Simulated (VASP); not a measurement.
# InSe (R3m) in VASP: a series of runs

InSe is run at these levels: LDA, RPBE+D3(BJ), BLYP+D4; tasks: relaxation of cell and atoms, single point.

All numbers are computed with VASP 6.6.1; they aren't measurements. Logs are shortened: lines on timing, memory, paths and dates and some standing lists are left out, and cuts for length are marked.

## (1) The cell of the first run

Symmetry: R3m, No. 160, trigonal system. The conventional cell has a = 4.000 Å, b = 4.000 Å, c = 25.320 Å, α = 90.00°, β = 90.00°, γ = 120.00°. In (site symmetry 3m) has 3 Se at 2.63 Å and 1 In at 2.82 Å within 3.5 Å. In (site symmetry 3m) has 3 Se at 2.64 Å and 1 In at 2.82 Å within 3.5 Å. Se (site symmetry 3m) has 3 In at 2.63 Å within 3.5 Å. Within 3.5 Å of Se (site symmetry 3m) lie 3 In at 2.64 Å.

## (2) Relaxation of cell and atoms, LDA

Contents of INCAR:

```
PREC = Accurate ; ENCUT = 500
EDIFF = 1E-7 ; ISMEAR = -1
SIGMA = 0.05 ; LREAL = F
LASPH = T ; NELM = 120
ALGO = Normal ; ISIF = 3
LWAVE = F ; LCHARG = F
IBRION = 2 ; NSW = 60
EDIFFG = -0.01 ; GGA_COMPAT = F
NELMIN = 4 ; KPAR = 8
```

Contents of KPOINTS:

```
Automatic mesh
0
Gamma
  8 8 8
```

Contents of POSCAR:

```
InSe
1.0
    2.0000000000      1.1547005384      8.4400000000
   -2.0000000000      1.1547005384      8.4400000000
    0.0000000000     -2.3094010768      8.4400000000
In Se
2 2
Direct
    0.8886000000      0.8886000000      0.8886000000
    0.0000000000      0.0000000000      0.0000000000
    0.1719000000      0.1719000000      0.1719000000
    0.3835000000      0.3835000000      0.3835000000
```

Potentials or basis: VASP PAW LDA potentials, release 64 (In_d, Se).

Launch:

```console
$ cat potpaw_LDA.64/In_d/POTCAR potpaw_LDA.64/Se/POTCAR > POTCAR
$ mpirun -np 8 vasp_std > vasp.out
```

OUTCAR:

```text
PREC = Accurate
   ENCUT = 500
   EDIFF = 1E-7
   ISMEAR = -1
   LREAL = F
   LASPH = T
   NELM = 120
   ISIF = 3
   IBRION = 2
   NSW = 60
   EDIFFG = -0.01
   NELMIN = 4

 ion  position               nearest neighbor table
   1  0.889  0.889  0.889-   3 2.63   3 2.63   3 2.63   2 2.82
   2  0.000  0.000  0.000-   4 2.64   4 2.64   4 2.64   1 2.82
   3  0.172  0.172  0.172-   1 2.63   1 2.63   1 2.63
   4  0.383  0.383  0.383-   2 2.64   2 2.64   2 2.64

  LATTYP: Found a trigonal (rhomboedric) cell.
 ALAT       =     8.7502533297
 COS(alpha) =     0.8955162542

  Lattice vectors:

 A1 = (   2.0000000000,   1.1547005384,   8.4400000000)
 A2 = (  -2.0000000000,   1.1547005384,   8.4400000000)
 A3 = (   0.0000000000,  -2.3094010768,   8.4400000000)

Analysis of symmetry for initial positions (statically):
=====================================================================
 Subroutine PRICEL returns:
 Original cell was already a primitive cell.

 Routine SETGRP: Setting up the symmetry group for a
 trigonal (rhombohedral) supercell.

 Subroutine GETGRP returns: Found  6 space group operations
 (whereof  6 operations were pure point group operations)
 out of a pool of 12 trial point group operations.

The static configuration has the point symmetry C_3v.

Analysis of symmetry for dynamics (positions and initial velocities):
=====================================================================
 Subroutine PRICEL returns:
 Original cell was already a primitive cell.

 Routine SETGRP: Setting up the symmetry group for a
 trigonal (rhombohedral) supercell.

 Subroutine GETGRP returns: Found  6 space group operations
 (whereof  6 operations were pure point group operations)
 out of a pool of 12 trial point group operations.

The dynamic configuration has the point symmetry C_3v.

 Subroutine INISYM returns: Found  6 space group operations
 (whereof  6 operations are pure point group operations),
 and found     1 'primitive' translations

----------------------------------------------------------------------------------------

                                     Primitive cell

  volume of cell :     116.9481

  direct lattice vectors                    reciprocal lattice vectors
     2.000000000  1.154700538  8.440000000     0.250000000  0.144337567  0.039494471
    -2.000000000  1.154700538  8.440000000    -0.250000000  0.144337567  0.039494471
     0.000000000 -2.309401077  8.440000000     0.000000000 -0.288675135  0.039494471

  length of vectors
     8.750253330  8.750253330  8.750253330     0.291364285  0.291364285  0.291364285

  position of ions in fractional coordinates (direct lattice)
     0.888600000  0.888600000  0.888600000
     0.000000000  0.000000000  0.000000000
     0.171900000  0.171900000  0.171900000
     0.383500000  0.383500000  0.383500000

  ion indices of the primitive-cell ions
   primitive index   ion index
                 1           1
                 2           2
                 3           3
                 4           4

----------------------------------------------------------------------------------------

 KPOINTS: Automatic mesh

Automatic generation of k-mesh.
 Grid dimensions read from file:
 generate k-points for:    8    8    8

 Generating k-lattice:

  Cartesian coordinates                     Fractional coordinates (reciprocal lattice)
     0.031250000  0.018042196  0.004936809     0.125000000  0.000000000  0.000000000
    -0.031250000  0.018042196  0.004936809     0.000000000  0.125000000  0.000000000
     0.000000000 -0.036084392  0.004936809     0.000000000  0.000000000  0.125000000

  Length of vectors
     0.036420536  0.036420536  0.036420536

  Shift w.r.t. Gamma in fractional coordinates (k-lattice)
     0.000000000  0.000000000  0.000000000

 Subroutine IBZKPT returns following result:
 ===========================================

 Found     65 irreducible k-points:

 Following reciprocal coordinates:
            Coordinates               Weight
  0.000000  0.000000  0.000000      1.000000
  0.125000 -0.000000  0.000000      6.000000
  0.250000 -0.000000  0.000000      6.000000
  0.375000  0.000000  0.000000      6.000000
  0.500000 -0.000000  0.000000      3.000000
  0.125000  0.125000  0.000000      6.000000
[... 16 lines left out ...]
  0.250000  0.125000  0.125000      6.000000
  0.375000  0.125000  0.125000      6.000000
 [... further k-points ...]
   k-points           NKPTS =     65   k-points in BZ     NKDIM =     65   number of bands    NBANDS=     23
   number of dos      NEDOS =    301   number of ions     NIONS =      4
   total plane-waves  NPLWV = 262144
   dimension x,y,z NGX =    64 NGY =   64 NGZ =   64
   dimension x,y,z NGXF=   128 NGYF=  128 NGZF=  128
   ions per type =               2   2
   NGX,Y,Z   is equivalent  to a cutoff of  12.16, 12.16, 12.16 a.u.
   NGXF,Y,Z  is equivalent  to a cutoff of  24.32, 24.32, 24.32 a.u.
 SYSTEM =  unknown system
   PREC   = accura    normal or accurate (medium, high low for compatibility)
   ISTART =      0    job   : 0-new  1-cont  2-samecut
   ICHARG =      2    charge: 1-file 2-atom 10-const
   ISPIN  =      1    spin polarized calculation?
   LNONCOLLINEAR =      F non collinear calculations
   LSORBIT =      F    spin-orbit coupling
   LASPH  =      T    aspherical Exc in radial PAW
   ENCUT  =  500.0 eV  36.75 Ry    6.06 a.u.  15.95 15.95 15.95*2*pi/ulx,y,z
   NELM   =    120;   NELMIN=  4; NELMDL= -5     # of ELM steps
   EDIFF  = 0.1E-06   stopping-criterion for ELM
   LREAL  =      F    real-space projection
   EDIFFG = -.1E-01   stopping-criterion for IOM
   NSW    =     60    number of steps for IOM
   IBRION =      2    ionic relax: 0-MD 1-quasi-New 2-CG
   NFREE  =      1    steps in history (QN), initial steepest desc. (CG)
   ISIF   =      3    stress and relaxation
   ISYM   =      2    0-nonsym 1-usesym 2-fastsym
   POTIM  = 0.5000    time-step for ionic-motion
   TEBEG  =    0.0;   TEEND  =   0.0 temperature during run
   PSTRESS=    0.0 pullay stress
   NELECT =      38.0000    total number of electrons
   NUPDOWN=      -1.0000    fix difference up-down
   EMIN   =  10.00;   EMAX   =-10.00  energy-range for DOS
   EFERMI =   0.00;   METHOD = LEGACY
   ISMEAR =    -1;   SIGMA  =   0.05  broadening in eV -4-tet -1-fermi 0-gaus
   EFERMI_NEDOS =   21; number of points for ismear=-14 and -15
   IALGO  =     38    algorithm
   IMIX   =      4    mixing-type and parameters
     AMIX     =   0.40;   BMIX     =  1.00
     AMIX_MAG =   1.60;   BMIX_MAG =  1.00
  volume/ion in A,a.u.               =      29.24       197.30
  Fermi-wavevector in a.u.,A,eV,Ry     =   1.125481  2.126852 17.234615  1.266709
  Thomas-Fermi vector in A             =   2.262159
   LORBIT       =      0    0 simple, 1 ext, 2 COOP (PROOUT), +10 PAW based schemes
   GGA     = CA    functional components
   LHFCALC =     F    Hartree Fock is set to
   AEXX    =    0.0000 exact exchange contribution
   IVDW    =     0    specifies the selected vdW correction
   LEPSILON=     F    determine dielectric tensor
   LRPA    =     F    only Hartree local field effects (RPA)
 conjugate gradient relaxation of ions
 non-spin polarized calculation
  energy-cutoff  :      500.00
  volume of cell :      116.95
 maximum number of plane-waves:      3012
   NGX = 31   NGY = 31   NGZ = 31

--------------------------------------- Ionic step        1  -------------------------------------------

 number of electron      38.0000005 magnetization

 Free energy of the ion-electron system (eV)
  ---------------------------------------------------
  ext. energy  EPLUGINS =         0.00000000
  ---------------------------------------------------
  free energy    TOTEN  =       -16.64259099 eV

  energy without entropy =      -16.64240994  energy(sigma->0) =      -16.64250046

------------------------ aborting loop because EDIFF is reached ----------------------------------------

  FORCE on cell =-STRESS in cart. coord.  units (eV):
  Direction    XX          YY          ZZ          XY          YZ          ZX
  --------------------------------------------------------------------------------------
  -------------------------------------------------------------------------------------
  Total       -0.7068780     -0.7068780     -1.5866101      0.0000000     -0.0000000      0.0000000
  in kB       -9.6841612     -9.6841612    -21.7364065      0.0000000     -0.0000000      0.0000000
  external PRESSURE =     -13.7015763 kB  Pullay stress =       0.0000000 kB
[... 95 lines left out ...]
  FREE ENERGIE OF THE ION-ELECTRON SYSTEM (eV)
  ---------------------------------------------------
  free  energy   TOTEN  =       -16.6641989277 eV

  energy  without entropy=      -16.6640819801  energy(sigma->0) =      -16.66414045

 E-fermi :   4.7018     XC(G=0):  -9.5234

 val. band max:        4.5897282989   @ k =   0.5000   0.5000   0.5000
 cond. band min:       4.7869654900   @ k =   0.5000   0.5000   0.5000
 fundamental gap:      0.1972371911
 Fermi energy:         4.7017934372

 k-point     1 :       0.0000    0.0000    0.0000
  band No.  band energies     occupation
      1     -10.3906      2.00000
      2     -10.1596      2.00000
      3     -10.1596      2.00000
      4     -10.0506      2.00000
      5     -10.0506      2.00000
      6     -10.0475      2.00000
[... 613 lines left out ...]
     22       8.3827      0.00000
     23       8.6117      0.00000

 [... further k-points ...]

[... ionic steps 4 to 17 ...]

--------------------------------------- Ionic step       18  -------------------------------------------

 number of electron      37.9999999 magnetization

------------------------ aborting loop because EDIFF is reached ----------------------------------------

  FORCE on cell =-STRESS in cart. coord.  units (eV):
  Direction    XX          YY          ZZ          XY          YZ          ZX
  --------------------------------------------------------------------------------------
  -------------------------------------------------------------------------------------
  Total       -0.0209842     -0.0209842     -0.0592662      0.0000000      0.0000000      0.0000000
  in kB       -0.3018953     -0.3018953     -0.8526517      0.0000000      0.0000000      0.0000000
  external PRESSURE =      -0.4854808 kB  Pullay stress =       0.0000000 kB
[... 61 lines left out ...]
  energy  without entropy=      -16.6716929528  energy(sigma->0) =      -16.67179086

--------------------------------------- Ionic step       20  -------------------------------------------

 number of electron      38.0000000 magnetization

 Free energy of the ion-electron system (eV)
  ---------------------------------------------------
  ext. energy  EPLUGINS =         0.00000000
  ---------------------------------------------------
  free energy    TOTEN  =       -16.67191975 eV

  energy without entropy =      -16.67171997  energy(sigma->0) =      -16.67181986

 E-fermi :   4.6471     XC(G=0):  -9.4978

 val. band max:        4.5304437046   @ k =   0.5000   0.5000   0.5000
 cond. band min:       4.7380539408   @ k =   0.5000   0.5000   0.5000
 fundamental gap:      0.2076102362
 Fermi energy:         4.6470531131

 k-point     1 :       0.0000    0.0000    0.0000
  band No.  band energies     occupation
      1     -10.4168      2.00000
      2     -10.1980      2.00000
      3     -10.1980      2.00000
      4     -10.0976      2.00000
      5     -10.0976      2.00000
      6     -10.0890      2.00000
[... 613 lines left out ...]
     22       8.3318      0.00000
     23       8.5631      0.00000

 [... further k-points ...]

------------------------ aborting loop because EDIFF is reached ----------------------------------------

  FORCE on cell =-STRESS in cart. coord.  units (eV):
  Direction    XX          YY          ZZ          XY          YZ          ZX
  --------------------------------------------------------------------------------------
  -------------------------------------------------------------------------------------
  Total        0.0195599      0.0195599     -0.0167613      0.0000000      0.0000000      0.0000000
  in kB        0.2816411      0.2816411     -0.2413444      0.0000000      0.0000000      0.0000000
  external PRESSURE =       0.1073126 kB  Pullay stress =       0.0000000 kB
[... 19 lines left out ...]
  FREE ENERGIE OF THE ION-ELECTRON SYSTEM (eV)
  ---------------------------------------------------
  free  energy   TOTEN  =       -16.6719197462 eV

  energy  without entropy=      -16.6717199699  energy(sigma->0) =      -16.67181986

 reached required accuracy - stopping structural energy minimisation
```

It took 28 min on 8 MPI ranks of Intel Xeon Platinum 8259CL at 2.50GHz (Skylake/Cascade Lake), shared host; peak memory 0.55 GiB.

What came out:

```
Free energy                           : -16.6719 eV
Relaxed volume                        : 27.82 Å³/atom
Relaxed cell                          : a = 8.451 Å, b = 8.451 Å, c = 8.451 Å, α = 27.20°, β = 27.20°, γ = 27.20°
Space group after relaxing (to 0.1 Å) : R3m (No. 160)
Energy gained by relaxing             : 7.3 meV/atom
Ionic steps                           : 20
Pressure after relaxing               : 0.0 GPa
Largest force after relaxing          : 0.006 eV/Å
Band gap on the k mesh                : 0.21 eV
```

Forces in eV/Å, atoms in the order of the input:
```
In   0.000  0.000  0.006
In   0.000  0.000 -0.003
Se   0.000  0.000  0.001
Se   0.000  0.000 -0.004
```

The path:
```tsv
step	energy change (eV)	largest force (eV/Å)	pressure (GPa)	volume (Å³)
1	0.0000	0.2514	-1.37	116.95
2	-0.0211	0.1880	0.45	112.76
3	-0.0216	0.1582	0.19	113.30
4	-0.0238	0.0854	-0.08	113.36
5	-0.0239	0.0712	-0.04	113.35
6	-0.0245	0.0561	-0.07	113.25
7	-0.0257	0.0430	-0.14	112.93
8	-0.0249	0.0847	-0.28	112.30
9	-0.0259	0.0444	-0.17	112.73
10	-0.0264	0.0364	-0.10	112.48
11	-0.0271	0.0248	0.15	111.72
12	-0.0271	0.0314	0.22	111.52
13	-0.0276	0.0229	0.20	111.44
14	-0.0286	0.0535	0.14	111.21
15	-0.0279	0.1326	0.04	110.73
16	-0.0288	0.0787	0.11	111.06
17	-0.0292	0.0415	0.03	111.22
18	-0.0293	0.0185	-0.05	111.36
19	-0.0293	0.0185	-0.04	111.35
20	-0.0293	0.0055	0.01	111.27
```

Final structure:
```
CELL_PARAMETERS angstrom
1.98732 1.14738 8.13308
-1.98732 1.14738 8.13308
0.00000 -2.29476 8.13308
ATOMIC_POSITIONS crystal
In 0.88805 0.88805 0.88805
In 0.00057 0.00057 0.00057
Se 0.16936 0.16936 0.16936
Se 0.38602 0.38602 0.38602
```

Levels at points of the mesh, in eV from the valence-band top:
```tsv
k point	band 16	band 17	band 18	band 19	band 20	band 21	band 22	band 23
(0.00, 0.00, 0.00)	-1.47	-1.47	-1.29	-1.29	1.71	1.93	4.19	4.19
(0.50, 0.00, 0.00)	-2.65	-2.56	-2.34	-1.80	0.91	1.90	3.56	3.90
(0.50, 0.50, 0.00)	-2.89	-2.74	-2.12	-1.65	0.91	1.89	3.13	3.35
(0.50, 0.50, 0.50)	-1.54	-1.20	-1.20	0.00	0.21	1.99	4.07	4.07
```

Caveat: spin-orbit coupling is left out, which moves the levels of the heavy elements. Zero-point motion and thermal expansion aren't in these numbers.

## (3) Single point, RPBE+D3(BJ)

This run uses another cell than the first one, of 29.82 Å³/atom.

Contents of INCAR:

```
SYSTEM = InSe
ALGO     = Normal         ! electronic algorithm
EDIFF    = 1E-6           ! SCF threshold, eV
ENCUT    = 520            ! plane-wave cutoff, eV
GGA      = RP             ! functional
ISIF     = 2              ! what is computed and relaxed
ISMEAR   = -1             ! smearing method
IVDW     = 12             ! dispersion correction
LASPH    = .TRUE.         ! aspherical terms in the spheres
LCHARG   = .FALSE.        ! write CHGCAR
LREAL    = .FALSE.        ! projectors in reciprocal space
LWAVE    = .FALSE.        ! write WAVECAR
NBANDS   = 27             ! bands
NELM     = 80             ! most SCF steps
PREC     = Accurate       ! precision mode
SIGMA    = 0.05           ! smearing width, eV
```

Contents of KPOINTS:

```
k-points
0
G
  8 8 8
  0 0 0
```

Contents of POSCAR:

```
InSe
1.0
    2.0132454191      1.1623477847      8.4958956687
   -2.0132454191      1.1623477847      8.4958956687
    0.0000000000     -2.3246955694      8.4958956687
In Se
2 2
Direct
    0.8886000000      0.8886000000      0.8886000000
    0.0000000000      0.0000000000      0.0000000000
    0.1719000000      0.1719000000      0.1719000000
    0.3835000000      0.3835000000      0.3835000000
```

Potentials or basis: VASP PAW PBE potentials, release 64 (In_d, Se).

Launch:

```console
$ cat potpaw_PBE.64/In_d/POTCAR potpaw_PBE.64/Se/POTCAR > POTCAR
$ mpirun -np 1 vasp_std > vasp.out
```

Wall time 12 min (1 thread of AMD EPYC 9R45 (Zen 5), shared host); peak memory 0.7 GiB.

Results (log left out):

```yaml
Free_energy: -18.1874 eV
Pressure: -5.2 GPa
Largest_force: 0.313 eV/Å
Band_gap_on_the_k_mesh: 0.51 eV
Dispersion_energy_per_atom: -1.335 eV
```

Forces in eV/Å, atoms in the order of the input:
```
In   0.000  0.000  0.313
In   0.000  0.000 -0.280
Se   0.000  0.000  0.043
Se   0.000  0.000 -0.075
```

Stress tensor (GPa, compression positive):
```
-5.52  0.00  0.00
 0.00 -5.52  0.00
 0.00  0.00 -4.69
```

Levels at points of the mesh, in eV from the valence-band top:
| k point | band 17 | band 18 | band 19 | band 20 | band 21 | band 22 |
| --- | --- | --- | --- | --- | --- | --- |
| (0.00, 0.00, 0.00) | -1.29 | -1.20 | -1.20 | 1.70 | 2.17 | 4.42 |
| (0.50, 0.00, 0.00) | -2.28 | -2.18 | -1.61 | 1.32 | 1.99 | 3.72 |
| (0.50, 0.50, 0.00) | -2.43 | -2.01 | -1.44 | 1.27 | 2.03 | 3.41 |
| (0.50, 0.50, 0.50) | -1.13 | -1.13 | 0.00 | 0.51 | 2.23 | 4.34 |

Caveat: the cell stands under tension; the dispersion term is far too large for a dense solid, which distorts pressure and volume; the PAW data sets were made with another functional, which shifts forces and pressure a little; spin-orbit coupling is left out, which moves the levels of the heavy elements. A k mesh can miss the band edges.

## (4) Single point, BLYP+D4

This run uses another cell than the first one, of 29.82 Å³/atom.

Contents of INCAR:

```
SYSTEM = InSe
PREC = Accurate
ENCUT = 520
EDIFF = 1E-7
ISMEAR = -1
SIGMA = 0.05
LREAL = .FALSE.
LASPH = .TRUE.
NELM = 60
ALGO = Normal
ISIF = 2
LWAVE = .FALSE.
LCHARG = .FALSE.
GGA = B5
ALDAX = 1.0
AGGAX = 1.0
AGGAC = 1.0
ALDAC = 0.0
IVDW = 13
VDW_S6 = 1.0
VDW_S8 = 2.34076671
VDW_A1 = 0.44488865
VDW_A2 = 4.0933009
NBANDS = 27
```

Contents of KPOINTS:

```
Automatic mesh
0
G
  8 8 8
  0 0 0
```

POSCAR is that of step 3.

Launch:

```console
$ cat potpaw_PBE.64/In_d/POTCAR potpaw_PBE.64/Se/POTCAR > POTCAR
$ mpirun -np 1 vasp_std > vasp.out
```

It took 16 min on 1 thread of AMD EPYC 9R45 (Zen 5), shared host; peak memory 0.72 GiB.

Results (log left out):

```
Free energy                : -14.3045 eV
Pressure                   : 1.1 GPa
Largest force              : 0.395 eV/Å
Band gap on the k mesh     : 0.33 eV
Dispersion energy per atom : -0.595 eV
```

Forces on the atoms (eV/Å):
```
In   0.000  0.000  0.395
In   0.000  0.000 -0.392
Se   0.000  0.000 -0.344
Se   0.000  0.000  0.341
```

Stress tensor (GPa, compression positive):
```
 1.88  0.00  0.00
 0.00  1.88  0.00
 0.00  0.00 -0.47
```

Levels at points of the mesh, in eV from the valence-band top:
| k point | band 15 | band 16 | band 17 | band 18 | band 19 | band 20 | band 21 | band 22 | band 23 | band 24 |
| --- | --- | --- | --- | --- | --- | --- | --- | --- | --- | --- |
| (0.00, 0.00, 0.00) | -1.47 | -1.28 | -1.28 | -1.19 | -1.19 | 1.59 | 2.11 | 4.33 | 4.33 | 5.18 |
| (0.50, 0.00, 0.00) | -3.35 | -2.31 | -2.27 | -2.17 | -1.63 | 1.28 | 1.90 | 3.70 | 4.05 | 4.74 |
| (0.50, 0.50, 0.00) | -3.12 | -2.57 | -2.42 | -1.99 | -1.46 | 1.13 | 2.02 | 3.39 | 3.73 | 4.36 |
| (0.50, 0.50, 0.50) | -1.34 | -1.34 | -1.11 | -1.11 | 0.00 | 0.33 | 2.18 | 4.26 | 4.26 | 5.57 |

Caveat: the PAW data sets were made with another functional, which shifts forces and pressure a little; spin-orbit coupling is left out, which moves the levels of the heavy elements.

(Continued in part 2 of 2.)
